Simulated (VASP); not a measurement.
# PbSe (Fm-3m) in VASP: notebook

PbSe is run at these levels: PBE, r2SCAN, B3LYP; tasks: single point.

Program: VASP 6.6.1. These are calculated values, not measurements. Logs are shortened: lines on timing, memory, paths and dates and some standing lists are left out, and cuts for length are marked.

**1. The cell of the first run**

Symmetry: Fm-3m, No. 225, cubic system. Conventional cell: a = 6.121 Å, b = 6.121 Å, c = 6.121 Å, α = 90.00°, β = 90.00°, γ = 90.00°. Within 4.0 Å of Pb (site symmetry m-3m) lie 6 Se at 3.06 Å. Se (site symmetry m-3m) has 6 Pb at 3.06 Å within 4.0 Å.

**2. Single point, PBE**

INCAR reads:

```
SYSTEM = PbSe
PREC = Accurate
ENCUT = 500
EDIFF = 1E-6
ISMEAR = 0
SIGMA = 0.01
LREAL = .FALSE.
LASPH = .TRUE.
NELM = 120
ALGO = Normal
ISIF = 2
LWAVE = .FALSE.
LCHARG = .TRUE.
GGA = PE
LELF = .TRUE.
LVHAR = .TRUE.
NBANDS = 17
GGA_COMPAT = .FALSE.
```

KPOINTS reads:

```
regular mesh
0
G
  4 4 4
  0 0 0
```

POSCAR reads:

```
PbSe
1.0
    4.3284130000      0.0000000000      0.0000000000
    2.1642065000      3.7485156161      0.0000000000
    2.1642065000      1.2495052054      3.5341344153
Pb Se
1 1
Direct
    0.0000000000      0.0000000000      0.0000000000
    0.5000000000      0.5000000000      0.5000000000
```

Potentials or basis: VASP PAW PBE potentials, release 64 (Pb_d, Se).

On the command line:

```bash
> cat potpaw_PBE.64/Pb_d/POTCAR potpaw_PBE.64/Se/POTCAR > POTCAR
> mpirun -np 1 vasp_std > vasp.out
```

OUTCAR:

```text
SYSTEM = PbSe
   PREC = Accurate
   ENCUT = 500
   EDIFF = 1E-6
   ISMEAR = 0
   LREAL = .FALSE.
   LASPH = .TRUE.
   NELM = 120
   ISIF = 2
   GGA = PE

 ion  position               nearest neighbor table
   1  0.000  0.000  0.000-   2 3.06   2 3.06   2 3.06   2 3.06   2 3.06   2 3.06
   2  0.500  0.500  0.500-   1 3.06   1 3.06   1 3.06   1 3.06   1 3.06   1 3.06

  LATTYP: Found a face centered cubic cell.
 ALAT       =     6.1213003682

  Lattice vectors:

 A1 = (   4.3284130000,   0.0000000000,   0.0000000000)
 A2 = (   2.1642065000,   3.7485156161,   0.0000000000)
 A3 = (   2.1642065000,   1.2495052054,   3.5341344153)

Analysis of symmetry for initial positions (statically):
=====================================================================
 Subroutine PRICEL returns:
 Original cell was already a primitive cell.

 Routine SETGRP: Setting up the symmetry group for a
 face centered cubic supercell.

 Subroutine GETGRP returns: Found 48 space group operations
 (whereof 48 operations were pure point group operations)
 out of a pool of 48 trial point group operations.

The static configuration has the point symmetry O_h .

Analysis of symmetry for dynamics (positions and initial velocities):
=====================================================================
 Subroutine PRICEL returns:
 Original cell was already a primitive cell.

 Routine SETGRP: Setting up the symmetry group for a
 face centered cubic supercell.

 Subroutine GETGRP returns: Found 48 space group operations
 (whereof 48 operations were pure point group operations)
 out of a pool of 48 trial point group operations.

The dynamic configuration has the point symmetry O_h .

 Subroutine INISYM returns: Found 48 space group operations
 (whereof 48 operations are pure point group operations),
 and found     1 'primitive' translations

----------------------------------------------------------------------------------------

                                     Primitive cell

  volume of cell :      57.3418

  direct lattice vectors                    reciprocal lattice vectors
     4.328413000  0.000000000  0.000000000     0.231031558 -0.133386132 -0.094318239
     2.164206500  3.748515616  0.000000000     0.000000000  0.266772265 -0.094318239
     2.164206500  1.249505205  3.534134415     0.000000000  0.000000000  0.282954716

  length of vectors
     4.328413000  4.328413000  4.328413000     0.282954716  0.282954716  0.282954716

  position of ions in fractional coordinates (direct lattice)
     0.000000000  0.000000000  0.000000000
     0.500000000  0.500000000  0.500000000

  ion indices of the primitive-cell ions
   primitive index   ion index
                 1           1
                 2           2

----------------------------------------------------------------------------------------

 KPOINTS: regular mesh

Automatic generation of k-mesh.
 Grid dimensions read from file:
 generate k-points for:    4    4    4

 Generating k-lattice:

  Cartesian coordinates                     Fractional coordinates (reciprocal lattice)
     0.057757890 -0.033346533 -0.023579560     0.250000000  0.000000000  0.000000000
     0.000000000  0.066693066 -0.023579560     0.000000000  0.250000000  0.000000000
     0.000000000  0.000000000  0.070738679     0.000000000  0.000000000  0.250000000

  Length of vectors
     0.070738679  0.070738679  0.070738679

  Shift w.r.t. Gamma in fractional coordinates (k-lattice)
     0.000000000  0.000000000  0.000000000

 Subroutine IBZKPT returns following result:
 ===========================================

 Found      8 irreducible k-points:

 Following reciprocal coordinates:
            Coordinates               Weight
  0.000000  0.000000  0.000000      1.000000
  0.250000  0.000000  0.000000      8.000000
  0.500000  0.000000  0.000000      4.000000
  0.250000  0.250000  0.000000      6.000000
  0.500000  0.250000  0.000000     24.000000
 -0.250000  0.250000  0.000000     12.000000
  0.500000  0.500000  0.000000      3.000000
 -0.250000  0.500000  0.250000      6.000000
   k-points           NKPTS =      8   k-points in BZ     NKDIM =      8   number of bands    NBANDS=     17
   number of dos      NEDOS =    301   number of ions     NIONS =      2
   total plane-waves  NPLWV =  32768
   dimension x,y,z NGX =    32 NGY =   32 NGZ =   32
   dimension x,y,z NGXF=    64 NGYF=   64 NGZF=   64
   ions per type =               1   1
   NGX,Y,Z   is equivalent  to a cutoff of  12.29, 12.29, 12.29 a.u.
   NGXF,Y,Z  is equivalent  to a cutoff of  24.58, 24.58, 24.58 a.u.
 SYSTEM =  PbSe
   PREC   = accura    normal or accurate (medium, high low for compatibility)
   ISTART =      0    job   : 0-new  1-cont  2-samecut
   ICHARG =      2    charge: 1-file 2-atom 10-const
   ISPIN  =      1    spin polarized calculation?
   LNONCOLLINEAR =      F non collinear calculations
   LSORBIT =      F    spin-orbit coupling
   LASPH  =      T    aspherical Exc in radial PAW
   ENCUT  =  500.0 eV  36.75 Ry    6.06 a.u.   7.89  7.89  7.89*2*pi/ulx,y,z
   NELM   =    120;   NELMIN=  2; NELMDL= -5     # of ELM steps
   EDIFF  = 0.1E-05   stopping-criterion for ELM
   LREAL  =      F    real-space projection
   EDIFFG = 0.1E-04   stopping-criterion for IOM
   NSW    =      0    number of steps for IOM
   IBRION =     -1    ionic relax: 0-MD 1-quasi-New 2-CG
   NFREE  =      0    steps in history (QN), initial steepest desc. (CG)
   ISIF   =      2    stress and relaxation
   ISYM   =      2    0-nonsym 1-usesym 2-fastsym
   POTIM  = 0.5000    time-step for ionic-motion
   TEBEG  =    0.0;   TEEND  =   0.0 temperature during run
   PSTRESS=    0.0 pullay stress
   NELECT =      20.0000    total number of electrons
   NUPDOWN=      -1.0000    fix difference up-down
   EMIN   =  10.00;   EMAX   =-10.00  energy-range for DOS
   EFERMI =   0.00;   METHOD = LEGACY
   ISMEAR =     0;   SIGMA  =   0.01  broadening in eV -4-tet -1-fermi 0-gaus
   EFERMI_NEDOS =   21; number of points for ismear=-14 and -15
   IALGO  =     38    algorithm
   IMIX   =      4    mixing-type and parameters
     AMIX     =   0.40;   BMIX     =  1.00
     AMIX_MAG =   1.60;   BMIX_MAG =  1.00
  volume/ion in A,a.u.               =      28.67       193.48
  Fermi-wavevector in a.u.,A,eV,Ry     =   1.152377  2.177676 18.068157  1.327972
  Thomas-Fermi vector in A             =   2.289028
   LORBIT       =      0    0 simple, 1 ext, 2 COOP (PROOUT), +10 PAW based schemes
   GGA     = PE    functional components
   LHFCALC =     F    Hartree Fock is set to
   AEXX    =    0.0000 exact exchange contribution
   IVDW    =     0    specifies the selected vdW correction
   LEPSILON=     F    determine dielectric tensor
   LRPA    =     F    only Hartree local field effects (RPA)
 non-spin polarized calculation
 Gauss-broadening in eV      SIGMA  =   0.01
  energy-cutoff  :      500.00
  volume of cell :       57.34
 maximum number of plane-waves:      1475
   NGX = 15   NGY = 15   NGZ = 15

 number of electron      20.0000000 magnetization

 Free energy of the ion-electron system (eV)
  ---------------------------------------------------
  ext. energy  EPLUGINS =         0.00000000
  ---------------------------------------------------
  free energy    TOTEN  =        -8.16842496 eV

  energy without entropy =       -8.16842496  energy(sigma->0) =       -8.16842496

 E-fermi :   5.1109     XC(G=0):  -9.5337

 val. band max:        5.0656976337   @ k =   0.5000   0.0000   0.0000
 cond. band min:       5.3574316775   @ k =   0.5000   0.0000   0.0000
 fundamental gap:      0.2917340438
 Fermi energy:         5.1108802642

 k-point     1 :       0.0000    0.0000    0.0000
  band No.  band energies     occupation
      1     -11.7703      2.00000
      2     -11.7703      2.00000
      3     -11.7703      2.00000
      4     -11.7667      2.00000
      5     -11.7667      2.00000
      6      -8.5290      2.00000
[... 9 lines left out ...]
     16      11.5828      0.00000
     17      13.2320      0.00000

 k-point     2 :       0.2500    0.0000    0.0000
  band No.  band energies     occupation
      1     -11.7795      2.00000
      2     -11.7795      2.00000
      3     -11.7685      2.00000
      4     -11.7532      2.00000
      5     -11.7532      2.00000
      6      -8.0858      2.00000
[... 9 lines left out ...]
     16      12.7898      0.00000
     17      16.2713      0.00000

 k-point     3 :       0.5000    0.0000    0.0000
  band No.  band energies     occupation
      1     -11.7916      2.00000
      2     -11.7916      2.00000
      3     -11.7673      2.00000
      4     -11.7367      2.00000
      5     -11.7367      2.00000
      6      -7.4630      2.00000
[... 9 lines left out ...]
     16      15.2204      0.00000
     17      15.2333      0.00000

 k-point     4 :       0.2500    0.2500    0.0000
  band No.  band energies     occupation
      1     -11.8147      2.00000
      2     -11.7793      2.00000
      3     -11.7572      2.00000
      4     -11.7486      2.00000
      5     -11.7486      2.00000
      6      -7.9208      2.00000
[... 9 lines left out ...]
     16      14.6573      0.00000
     17      14.6633      0.00000

 k-point     5 :       0.5000    0.2500    0.0000
  band No.  band energies     occupation
      1     -11.8403      2.00000
      2     -11.7711      2.00000
      3     -11.7682      2.00000
      4     -11.7419      2.00000
      5     -11.7328      2.00000
      6      -7.2909      2.00000
[... 9 lines left out ...]
     16      15.7748      0.00000
     17      16.3857      0.00000

 k-point     6 :      -0.2500    0.2500    0.0000
  band No.  band energies     occupation
      1     -11.8055      2.00000
      2     -11.7811      2.00000
      3     -11.7595      2.00000
      4     -11.7485      2.00000
      5     -11.7469      2.00000
      6      -7.5107      2.00000
[... 9 lines left out ...]
     16      14.5787      0.00000
     17      15.4383      0.00000

 k-point     7 :       0.5000    0.5000    0.0000
  band No.  band energies     occupation
      1     -11.8943      2.00000
      2     -11.7883      2.00000
      3     -11.7476      2.00000
      4     -11.7256      2.00000
      5     -11.7256      2.00000
      6      -7.0934      2.00000
[... 9 lines left out ...]
     16      16.7148      0.00000
     17      17.7022      0.00000

 k-point     8 :      -0.2500    0.5000    0.2500
  band No.  band energies     occupation
      1     -11.8582      2.00000
      2     -11.7670      2.00000
      3     -11.7579      2.00000
      4     -11.7579      2.00000
      5     -11.7256      2.00000
      6      -7.0639      2.00000
[... 9 lines left out ...]
     16      16.8647      0.00000
     17      17.7186      0.00000

------------------------ aborting loop because EDIFF is reached ----------------------------------------

  FORCE on cell =-STRESS in cart. coord.  units (eV):
  Direction    XX          YY          ZZ          XY          YZ          ZX
  --------------------------------------------------------------------------------------
  -------------------------------------------------------------------------------------
  Total        0.8661558      0.8661558      0.8661558      0.0000000      0.0000000     -0.0000000
  in kB       24.2011238     24.2011238     24.2011238      0.0000000      0.0000000     -0.0000000
  external PRESSURE =      24.2011238 kB  Pullay stress =       0.0000000 kB

 VOLUME and BASIS-vectors are now :
 -----------------------------------------------------------------------------
  energy-cutoff  :      500.00
  volume of cell :       57.34
      direct lattice vectors                 reciprocal lattice vectors
     4.328413000  0.000000000  0.000000000     0.231031558 -0.133386132 -0.094318239
     2.164206500  3.748515616  0.000000000     0.000000000  0.266772265 -0.094318239
     2.164206500  1.249505205  3.534134415     0.000000000  0.000000000  0.282954716

 POSITION                                       TOTAL-FORCE (eV/Angst)
 -----------------------------------------------------------------------------------
      0.00000      0.00000      0.00000        -0.000000      0.000000      0.000000
      4.32841      2.49901      1.76707         0.000000     -0.000000      0.000000
 -----------------------------------------------------------------------------------
    total drift:                               -0.000000      0.000000      0.000000

  FREE ENERGIE OF THE ION-ELECTRON SYSTEM (eV)
  ---------------------------------------------------
  free  energy   TOTEN  =        -8.1684249617 eV

  energy  without entropy=       -8.1684249617  energy(sigma->0) =       -8.16842496
```

It took 8.4 s on 1 thread of Intel Xeon 8481C, shared host; peak memory 0.17 GiB.

Results:

| Item | Value |
| --- | --- |
| Free energy | -8.1684 eV |
| Pressure | 2.4 GPa |
| Band gap on the k mesh | 0.29 eV |

Caveat: the k points lie up to 0.44 Å⁻¹ apart; spin-orbit coupling is left out, which moves the levels of the heavy elements. A k mesh can miss the band edges.

**3. Single point, r2SCAN**

POSCAR is that of step 2.

INCAR.step1 reads:

```
PREC = Accurate ; ENCUT = 550
ISMEAR = 0 ; SIGMA = 0.01
LREAL = False ; LASPH = True
NELM = 120 ; NBANDS = 17
GGA = PE ; ALGO = Normal
EDIFF = 1E-5 ; LWAVE = True
LCHARG = False ; GGA_COMPAT = False
```

INCAR.step2 reads:

```
PREC = Accurate ; ENCUT = 550
EDIFF = 1E-6 ; ISMEAR = 0
SIGMA = 0.01 ; LREAL = False
LASPH = True ; NELM = 120
ALGO = Normal ; ISIF = 2
LWAVE = False ; LCHARG = True
METAGGA = R2SCAN ; LMIXTAU = True
LELF = True ; LVHAR = True
NBANDS = 17 ; ISTART = 1
GGA_COMPAT = False
```

KPOINTS reads:

```
regular mesh
0
Gamma
  4 4 4
```

Potentials or basis: VASP PAW PBE potentials, release 64 (Pb_d, Se).

On the command line:

```bash
> cat potpaw_PBE.64/Pb_d/POTCAR potpaw_PBE.64/Se/POTCAR > POTCAR
> cp INCAR.step1 INCAR
> mpirun -np 1 vasp_std > vasp.out
> cp INCAR.step2 INCAR
> mpirun -np 1 vasp_std > vasp.out
```

Run time: 67 s. Hardware: 1 thread of Intel Xeon 8481C, shared host; peak memory 0.21 GiB.

Results (log left out):

* Free energy: -71.9208 eV
* Pressure: 1.6 GPa
* Band gap on the k mesh: 0.58 eV

Levels at points of the mesh, in eV from the valence-band top:
```csv
k point,band 7,band 8,band 9,band 10,band 11,band 12,band 13,band 14
"(0.00, 0.00, 0.00)",-6.36,-2.03,-2.03,-2.03,5.04,5.04,5.04,6.95
"(0.50, 0.00, 0.00)",-9.07,-1.61,-1.61,0.00,0.58,1.91,1.91,9.09
"(0.50, 0.50, 0.00)",-7.55,-5.16,-3.40,-3.40,4.02,5.99,5.99,6.48
```

Caveat: the k points lie up to 0.44 Å⁻¹ apart; the PAW data sets were made with another functional, which shifts forces and pressure a little; spin-orbit coupling is left out, which moves the levels of the heavy elements.

**4. Single point, B3LYP**

POSCAR is that of step 3.

INCAR.step1 reads:

```
PREC     = Accurate       # precision mode
ENCUT    = 400            # plane-wave cutoff, eV
EDIFF    = 1E-5           # SCF threshold, eV
ISMEAR   = 0              # smearing method
SIGMA    = 0.01           # smearing width, eV
LREAL    = False          # projectors in reciprocal space
LASPH    = True           # aspherical terms in the spheres
NELM     = 120            # most SCF steps
ALGO     = Normal         # electronic algorithm
ISIF     = 2              # what is computed and relaxed
LWAVE    = True           # write WAVECAR
GGA      = PE             # functional
NBANDS   = 17             # bands
GGA_COMPAT= False
```

INCAR.step2 reads:

```
PREC     = Accurate       # precision mode
ENCUT    = 400            # plane-wave cutoff, eV
EDIFF    = 1E-6           # SCF threshold, eV
ISMEAR   = 0              # smearing method
SIGMA    = 0.01           # smearing width, eV
LREAL    = False          # projectors in reciprocal space
LASPH    = True           # aspherical terms in the spheres
NELM     = 120            # most SCF steps
ALGO     = Normal         # electronic algorithm
ISIF     = 2              # what is computed and relaxed
LWAVE    = False          # write WAVECAR
LCHARG   = True           # write CHGCAR
GGA      = B3             # functional
LHFCALC  = True           # exact exchange
AEXX     = 0.2            # exact-exchange fraction
AGGAX    = 0.72         
AGGAC    = 0.81         
ALDAC    = 0.19         
PRECFOCK = Normal       
LELF     = True           # ELF
LVHAR    = True         
ISTART   = 1            
NBANDS   = 17             # bands
GGA_COMPAT= False
```

KPOINTS is that of step 3.

On the command line:

```bash
> cat potpaw_PBE.64/Pb_d/POTCAR potpaw_PBE.64/Se/POTCAR > POTCAR
> cp INCAR.step1 INCAR
> mpirun -np 1 vasp_std > vasp.out
> cp INCAR.step2 INCAR
> mpirun -np 1 vasp_std > vasp.out
```

Wall time 6.7 min (1 thread of Intel Xeon 8481C, shared host); peak memory 0.16 GiB.

It converged, with:

* Free energy: -9.2597 eV
* Pressure: 4.5 GPa
* Band gap on the k mesh: 1.26 eV

Levels at points of the mesh, in eV from the valence-band top:
```tsv
k point	band 6	band 7	band 8	band 9	band 10	band 11	band 12	band 13	band 14	band 15
(0.00, 0.00, 0.00)	-14.81	-6.74	-2.15	-2.15	-2.15	5.82	5.82	5.82	7.82	7.82
(0.50, 0.00, 0.00)	-13.66	-9.57	-1.69	-1.69	0.00	1.26	2.61	2.61	10.06	11.59
(0.50, 0.50, 0.00)	-13.26	-7.98	-5.45	-3.59	-3.59	4.93	6.80	6.80	7.34	12.75
```

Caveat: the k points lie up to 0.44 Å⁻¹ apart; the PAW data sets were made with another functional, which shifts forces and pressure a little; spin-orbit coupling is left out, which moves the levels of the heavy elements. A k mesh can miss the band edges.

**5. The runs side by side**

| level | cutoff (eV) | grid for exact exchange (PRECFOCK) | share of exact exchange | gap on the mesh (eV) | pressure (GPa) |
| --- | --- | --- | --- | --- | --- |
| PBE | 500 | - | - | 0.29 | 2.4 |
| r2SCAN | 550 | - | - | 0.58 | 1.6 |
| B3LYP | 400 | Normal | 0.2 | 1.26 | 4.5 |

Alike in all rows: task single point; potentials or basis VASP PAW PBE potentials, release 64 (Pb_d, Se); no spin polarisation; cell as given; k mesh 4 × 4 × 4; smearing gaussian 0.01 eV.

Caveats: all runs use coarse meshes; spin-orbit coupling is left out, which moves the levels of the heavy elements; the PAW data sets were made with another functional, which shifts forces and pressure a little (at least some runs).

Absolute energies hang on the potentials; compare differences alone.
